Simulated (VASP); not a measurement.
# Fe (P6_3/mmc) in VASP: notebook

Runs on Fe. Level: PBEsol. Tasks: single point.

All numbers are computed with VASP 6.6.1; they aren't measurements. Logs are shortened: lines on timing, memory, paths and dates and some standing lists are left out, and cuts for length are marked.

## Step 1: The cell of the first run

The structure is hexagonal, space group P6_3/mmc (No. 194). Conventional cell: a = 2.353 Å, b = 2.353 Å, c = 4.093 Å, α = 90.00°, β = 90.00°, γ = 120.00°. Fe (site symmetry -6m2) has 12 Fe at 2.35 to 2.46 Å within 3.1 Å.

## Step 2: Single point, PBEsol

INCAR

```
PREC = Accurate
ENCUT = 520
EDIFF = 1E-6
ISMEAR = 0
SIGMA = 0.15
LREAL = False
LASPH = True
NELM = 100
ALGO = Normal
ISIF = 2
LWAVE = False
LCHARG = True
GGA = PS
LELF = True
LVHAR = True
NBANDS = 15
```

KPOINTS

```
regular mesh
0
Gamma
  33 33 18
```

POSCAR

```
Fe
1.0
    2.3532154839      0.0000000000      0.0000000000
   -1.1766077420      2.0379443896      0.0000000000
    0.0000000000      0.0000000000      4.0928562533
Fe
2
Direct
    0.3333333333      0.6666666667      0.2500000000
    0.6666666667      0.3333333333      0.7500000000
```

Potentials or basis: VASP PAW PBE potentials, release 64 (Fe).

Started as:

```sh
cat potpaw_PBE.64/Fe/POTCAR > POTCAR
mpirun -np 1 vasp_std > vasp.out
```

OUTCAR:

```text
PREC = Accurate
   ENCUT = 520
   EDIFF = 1E-6
   ISMEAR = 0
   LREAL = False
   LASPH = True
   NELM = 100
   ISIF = 2
   GGA = PS

 ion  position               nearest neighbor table
   1  0.333  0.667  0.250-   2 2.46   2 2.46   2 2.46   2 2.46   2 2.46   2 2.46
   2  0.667  0.333  0.750-   1 2.46   1 2.46   1 2.46   1 2.46   1 2.46   1 2.46

  LATTYP: Found a hexagonal cell.
 ALAT       =     2.3532154839
 C/A-ratio  =     1.7392611434

  Lattice vectors:

 A1 = (   2.3532154839,   0.0000000000,   0.0000000000)
 A2 = (  -1.1766077420,   2.0379443896,   0.0000000000)
 A3 = (   0.0000000000,   0.0000000000,   4.0928562533)

Analysis of symmetry for initial positions (statically):
=====================================================================
 Subroutine PRICEL returns:
 Original cell was already a primitive cell.

 Routine SETGRP: Setting up the symmetry group for a
 hexagonal supercell.

 Subroutine GETGRP returns: Found 24 space group operations
 (whereof 12 operations were pure point group operations)
 out of a pool of 24 trial point group operations.

The static configuration has the point symmetry D_3d.
 The point group associated with its full space group is D_6h.

Analysis of symmetry for dynamics (positions and initial velocities):
=====================================================================
 Subroutine PRICEL returns:
 Original cell was already a primitive cell.

 Routine SETGRP: Setting up the symmetry group for a
 hexagonal supercell.

 Subroutine GETGRP returns: Found 24 space group operations
 (whereof 12 operations were pure point group operations)
 out of a pool of 24 trial point group operations.

The dynamic configuration has the point symmetry D_3d.
 The point group associated with its full space group is D_6h.

 Subroutine INISYM returns: Found 24 space group operations
 (whereof 12 operations are pure point group operations),
 and found     1 'primitive' translations

----------------------------------------------------------------------------------------

                                     Primitive cell

  volume of cell :      19.6282

  direct lattice vectors                    reciprocal lattice vectors
     2.353215484  0.000000000  0.000000000     0.424950459  0.245345262  0.000000000
    -1.176607742  2.037944390  0.000000000     0.000000000  0.490690524  0.000000000
     0.000000000  0.000000000  4.092856253     0.000000000  0.000000000  0.244328151

  length of vectors
     2.353215484  2.353215484  4.092856253     0.490690524  0.490690524  0.244328151

  position of ions in fractional coordinates (direct lattice)
     0.333333333  0.666666667  0.250000000
     0.666666667  0.333333333  0.750000000

  ion indices of the primitive-cell ions
   primitive index   ion index
                 1           1
                 2           2

----------------------------------------------------------------------------------------

 KPOINTS: regular mesh

Automatic generation of k-mesh.
 Grid dimensions read from file:
 generate k-points for:   33   33   18

 Generating k-lattice:

  Cartesian coordinates                     Fractional coordinates (reciprocal lattice)
     0.012877287  0.007434705  0.000000000     0.030303030  0.000000000  0.000000000
     0.000000000  0.014869410  0.000000000     0.000000000  0.030303030  0.000000000
     0.000000000  0.000000000  0.013573786     0.000000000  0.000000000  0.055555556

  Length of vectors
     0.014869410  0.014869410  0.013573786

  Shift w.r.t. Gamma in fractional coordinates (k-lattice)
     0.000000000  0.000000000  0.000000000

 Subroutine IBZKPT returns following result:
 ===========================================

 Found   1080 irreducible k-points:

 Following reciprocal coordinates:
            Coordinates               Weight
  0.000000  0.000000  0.000000      1.000000
  0.030303  0.000000  0.000000      6.000000
  0.060606  0.000000  0.000000      6.000000
  0.090909  0.000000  0.000000      6.000000
  0.121212  0.000000  0.000000      6.000000
  0.151515  0.000000  0.000000      6.000000
[... 16 lines left out ...]
  0.181818  0.030303  0.000000     12.000000
  0.212121  0.030303  0.000000     12.000000
 [... further k-points ...]
   k-points           NKPTS =   1080   k-points in BZ     NKDIM =   1080   number of bands    NBANDS=     15
   number of dos      NEDOS =    301   number of ions     NIONS =      2
   total plane-waves  NPLWV =   9720
   dimension x,y,z NGX =    18 NGY =   18 NGZ =   30
   dimension x,y,z NGXF=    36 NGYF=   36 NGZF=   60
   ions per type =               2
   NGX,Y,Z   is equivalent  to a cutoff of  12.72, 12.72, 12.19 a.u.
   NGXF,Y,Z  is equivalent  to a cutoff of  25.43, 25.43, 24.37 a.u.
 SYSTEM =  unknown system
   PREC   = accura    normal or accurate (medium, high low for compatibility)
   ISTART =      0    job   : 0-new  1-cont  2-samecut
   ICHARG =      2    charge: 1-file 2-atom 10-const
   ISPIN  =      1    spin polarized calculation?
   LNONCOLLINEAR =      F non collinear calculations
   LSORBIT =      F    spin-orbit coupling
   LASPH  =      T    aspherical Exc in radial PAW
   ENCUT  =  520.0 eV  38.22 Ry    6.18 a.u.   4.38  4.38  7.61*2*pi/ulx,y,z
   NELM   =    100;   NELMIN=  2; NELMDL= -5     # of ELM steps
   EDIFF  = 0.1E-05   stopping-criterion for ELM
   LREAL  =      F    real-space projection
   EDIFFG = 0.1E-04   stopping-criterion for IOM
   NSW    =      0    number of steps for IOM
   IBRION =     -1    ionic relax: 0-MD 1-quasi-New 2-CG
   NFREE  =      0    steps in history (QN), initial steepest desc. (CG)
   ISIF   =      2    stress and relaxation
   ISYM   =      2    0-nonsym 1-usesym 2-fastsym
   POTIM  = 0.5000    time-step for ionic-motion
   TEBEG  =    0.0;   TEEND  =   0.0 temperature during run
   PSTRESS=    0.0 pullay stress
   NELECT =      16.0000    total number of electrons
   NUPDOWN=      -1.0000    fix difference up-down
   EMIN   =  10.00;   EMAX   =-10.00  energy-range for DOS
   EFERMI =   0.00;   METHOD = LEGACY
   ISMEAR =     0;   SIGMA  =   0.15  broadening in eV -4-tet -1-fermi 0-gaus
   EFERMI_NEDOS =   21; number of points for ismear=-14 and -15
   IALGO  =     38    algorithm
   IMIX   =      4    mixing-type and parameters
     AMIX     =   0.40;   BMIX     =  1.00
     AMIX_MAG =   1.60;   BMIX_MAG =  1.00
  volume/ion in A,a.u.               =       9.81        66.23
  Fermi-wavevector in a.u.,A,eV,Ry     =   1.529283  2.889927 31.820052  2.338708
  Thomas-Fermi vector in A             =   2.636926
   LORBIT       =      0    0 simple, 1 ext, 2 COOP (PROOUT), +10 PAW based schemes
   GGA     = PS    functional components
   LHFCALC =     F    Hartree Fock is set to
   AEXX    =    0.0000 exact exchange contribution
   IVDW    =     0    specifies the selected vdW correction
   LEPSILON=     F    determine dielectric tensor
   LRPA    =     F    only Hartree local field effects (RPA)
 non-spin polarized calculation
 Gauss-broadening in eV      SIGMA  =   0.15
  energy-cutoff  :      520.00
  volume of cell :       19.63
 maximum number of plane-waves:       549
 NGX is ok and might be reduce to    18

 number of electron      15.9999987 magnetization

 Free energy of the ion-electron system (eV)
  ---------------------------------------------------
  ext. energy  EPLUGINS =         0.00000000
  ---------------------------------------------------
  free energy    TOTEN  =       -17.70277251 eV

  energy without entropy =      -17.67309009  energy(sigma->0) =      -17.68793130

 E-fermi :   7.1881     XC(G=0): -14.1706

 val. band max:        7.1878524019   @ k =   0.3030   0.0909   0.2778
 cond. band min:       7.1884510987   @ k =   0.0606   0.0303   0.3333
 fundamental gap:      0.0005986968
 Fermi energy:         7.1881209807

 k-point     1 :       0.0000    0.0000    0.0000
  band No.  band energies     occupation
      1      -1.9956      2.00000
      2       1.9328      2.00000
      3       4.9252      2.00000
      4       5.4907      2.00000
      5       5.4907      2.00000
      6       5.8360      2.00000
      7       5.8360      2.00000
      8       6.5351      2.00000
      9       6.7731      1.99991
     10       6.7731      1.99991
     11       7.9539      0.00000
     12       7.9539      0.00000
     13      14.9514      0.00000
     14      30.7106      0.00000
     15      31.3969      0.00000

 k-point     2 :       0.0303    0.0000    0.0000
  band No.  band energies     occupation
      1      -1.9577      2.00000
      2       1.9617      2.00000
      3       4.9267      2.00000
      4       5.4831      2.00000
      5       5.5133      2.00000
      6       5.8211      2.00000
      7       5.8569      2.00000
      8       6.3716      2.00000
      9       6.7525      1.99996
     10       6.7590      1.99995
     11       7.9587      0.00000
     12       8.1511      0.00000
     13      14.9533      0.00000
     14      30.5967      0.00000
     15      31.4356      0.00000

 k-point     3 :       0.0606    0.0000    0.0000
  band No.  band energies     occupation
      1      -1.8445      2.00000
      2       2.0469      2.00000
      3       4.9247      2.00000
      4       5.4670      2.00000
      5       5.5803      2.00000
      6       5.7791      2.00000
      7       5.9189      2.00000
      8       6.0173      2.00000
      9       6.7038      2.00000
     10       6.7180      1.99999
     11       7.9722      0.00000
     12       8.5941      0.00000
     13      14.9595      0.00000
     14      30.2124      0.00000
     15      31.5481      0.00000
[... 343 lines left out ...]
 k-point    23 :       0.1818    0.0303    0.0000
  band No.  band energies     occupation
      1      -0.4718      2.00000
      2       2.8852      2.00000
      3       4.3062      2.00000
      4       4.5902      2.00000
      5       5.2448      2.00000
      6       5.9552      2.00000
      7       6.1352      2.00000
      8       6.3742      2.00000
      9       6.3964      2.00000
     10       6.6776      2.00000
     11       8.0590      0.00000
     12      11.4156      0.00000
     13      15.0922      0.00000
     14      25.0544      0.00000
     15      29.2097      0.00000

 k-point    24 :       0.2121    0.0303    0.0000
  band No.  band energies     occupation
      1      -0.0298      2.00000
      2       3.0289      2.00000
      3       4.0023      2.00000
      4       4.5354      2.00000
      5       5.1544      2.00000
      6       5.9960      2.00000
      7       6.1817      2.00000
      8       6.2583      2.00000
      9       6.6566      2.00000
     10       6.9190      1.98881
     11       8.0735      0.00000
     12      12.1108      0.00000
     13      15.1577      0.00000
     14      23.6966      0.00000
     15      28.5099      0.00000

 [... further k-points ...]
[... 5 lines left out ...]
  --------------------------------------------------------------------------------------
  -------------------------------------------------------------------------------------
  Total        2.1530279      2.1530279     -3.5348152     -0.0000000     -0.0000000      0.0000000
  in kB      175.7436838    175.7436838   -288.5338525     -0.0000000     -0.0000000      0.0000000
  external PRESSURE =      20.9845051 kB  Pullay stress =       0.0000000 kB

 VOLUME and BASIS-vectors are now :
 -----------------------------------------------------------------------------
  energy-cutoff  :      520.00
  volume of cell :       19.63
      direct lattice vectors                 reciprocal lattice vectors
     2.353215484  0.000000000  0.000000000     0.424950459  0.245345262  0.000000000
    -1.176607742  2.037944390  0.000000000     0.000000000  0.490690524  0.000000000
     0.000000000  0.000000000  4.092856253     0.000000000  0.000000000  0.244328151

 POSITION                                       TOTAL-FORCE (eV/Angst)
 -----------------------------------------------------------------------------------
     -0.00000      1.35863      1.02321         0.000000     -0.000000      0.000000
      1.17661      0.67931      3.06964        -0.000000      0.000000      0.000000
 -----------------------------------------------------------------------------------
    total drift:                                0.000000     -0.000000     -0.000000

  FREE ENERGIE OF THE ION-ELECTRON SYSTEM (eV)
  ---------------------------------------------------
  free  energy   TOTEN  =       -17.7027725141 eV

  energy  without entropy=      -17.6730900875  energy(sigma->0) =      -17.68793130
```

It took 1.7 min on 1 thread of AMD EPYC 9R45 (Zen 5), shared host; peak memory 0.34 GiB.

What came out:

```
Free energy            : -17.7028 eV
Pressure               : 2.1 GPa
Band gap on the k mesh : zero (band 8 reaches 8.13 eV, above the bottom of band 9 at 6.37 eV)
```

Stress tensor (GPa, compression positive):
```
 17.57   0.00   0.00
  0.00  17.57   0.00
  0.00   0.00 -28.85
```

Levels at points of the mesh, in eV from the Fermi level:
```
           k point  band 5  band 6  band 7  band 8  band 9  band 10  band 11  band 12
(0.00, 0.00, 0.00)   -1.70   -1.35   -1.35   -0.65   -0.42    -0.42     0.77     0.77
(0.00, 0.00, 0.50)   -1.69   -1.69   -1.69   -1.69    0.36     0.36     0.36     0.36
```

Caveat: the PAW data sets were made with another functional, which shifts forces and pressure a little; the run has no spin polarisation.

## Step 3: Single point, PBEsol

This run uses another cell than the first one, of the same volume but with other edges.

INCAR

```
SYSTEM = Fe
PREC     = Accurate       ! precision mode
ENCUT    = 520            ! plane-wave cutoff, eV
EDIFF    = 1E-6           ! SCF threshold, eV
ISMEAR   = 0              ! smearing method
SIGMA    = 0.15           ! smearing width, eV
LREAL    = .False.        ! projectors in reciprocal space
LASPH    = .True.         ! aspherical terms in the spheres
NELM     = 100            ! most SCF steps
ALGO     = Normal         ! electronic algorithm
ISIF     = 2              ! what is computed and relaxed
LWAVE    = .False.        ! write WAVECAR
LCHARG   = .False.        ! write CHGCAR
GGA      = PS             ! functional
NBANDS   = 15             ! bands
```

KPOINTS

```
Automatic mesh
0
Gamma
  33 33 18
  0 0 0
```

POSCAR

```
Fe
1.0
    2.4976408179      0.0000000000      0.0000000000
   -1.2488204090      2.1630203979      0.0000000000
    0.0000000000      0.0000000000      3.6332051408
Fe
2
Direct
    0.3333333333      0.6666666667      0.2500000000
    0.6666666667      0.3333333333      0.7500000000
```

Potentials or basis: VASP PAW PBE potentials, release 64 (Fe).

Started as:

```sh
cat potpaw_PBE.64/Fe/POTCAR > POTCAR
mpirun -np 1 vasp_std > vasp.out
```

Run time: 1.9 min. Hardware: 1 thread of AMD EPYC 9R45 (Zen 5), shared host; peak memory 0.34 GiB.

It converged, with:

- Free energy: -17.7546 eV
- Pressure: 2.5 GPa
- Band gap on the k mesh: zero (band 8 reaches 7.99 eV, above the bottom of band 9 at 6.10 eV)

Stress tensor (GPa, compression positive):
```
-9.95  0.00  0.00
 0.00 -9.95  0.00
 0.00  0.00 27.33
```

Levels at points of the mesh, in eV from the Fermi level:
| k point | band 6 | band 7 | band 8 | band 9 | band 10 | band 11 |
| --- | --- | --- | --- | --- | --- | --- |
| (0.00, 0.00, 0.00) | -1.32 | -1.19 | -1.19 | -1.08 | 0.77 | 0.77 |
| (0.00, 0.00, 0.50) | -2.15 | -1.81 | -1.81 | 0.42 | 0.42 | 0.42 |

Caveat: the PAW data sets were made with another functional, which shifts forces and pressure a little; the run has no spin polarisation. Spin polarisation is off, so any magnetic state and its effect on volume and gap are missing.
